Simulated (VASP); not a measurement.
Input of a VASP 6.6.1 run:

Contents of INCAR:

```
  PREC = Accurate
  ENCUT = 520
  EDIFF = 1E-6
  ISMEAR = 0
  SIGMA = 0.1
  LREAL = False
  LASPH = True
  NELM = 60
  ALGO = Fast
  ISIF = 2
  LWAVE = False
  LCHARG = False
  LDIPOL = True
  IDIPOL = 3
  DIPOL = 0.5 0.5 0.367
  GGA = PE
  IBRION = 2
  NSW = 36
  EDIFFG = -0.025
```

File KPOINTS:

```
regular mesh
0
Gamma
  9 9 1
```

The input POSCAR:

```
W3S
1.0
    2.8545944806      0.0000000000      0.0000000000
   -1.4272972403      2.4721513377      0.0000000000
    0.0000000000      0.0000000000     20.1971108355
W S
3 1
Selective dynamics
Direct
    0.6666666667      0.3333333333      0.1980481284  F F F
    0.3333333333      0.6666666667      0.3143337982  F F F
    0.0000000000      0.0000000000      0.4306116309  F F F
    0.5000000000      0.3333333333      0.5256444236  F F T
```

Potentials or basis: VASP PAW PBE potentials, release 64 (W_sv, S).

Command:

```bash
$ cat potpaw_PBE.64/W_sv/POTCAR potpaw_PBE.64/S/POTCAR > POTCAR
$ mpirun -np 1 vasp_std > vasp.out
```

Task: What does it give for the band gap on the k mesh?

Result: Zero (bands 24 and 25 overlap by 0.38 eV).

Task: What does it give for the energy gained by relaxing?

Result: 10.2 meV/atom.

Step by step:
```tsv
step	energy change (eV)	largest force on free atoms (eV/Å)	pressure (GPa)
1	0.0000	0.9236	-0.86
2	-0.0315	0.4727	-0.05
3	-0.0408	0.0085	0.72
```

Caveat: spin-orbit coupling is left out, which moves the levels of the heavy elements.

Time and hardware: the PBE relaxation behind this (4 atoms in its input) took 18 min (wall time) on one MPI rank of virtual AMD Turin. The host was shared, so the time is rough.
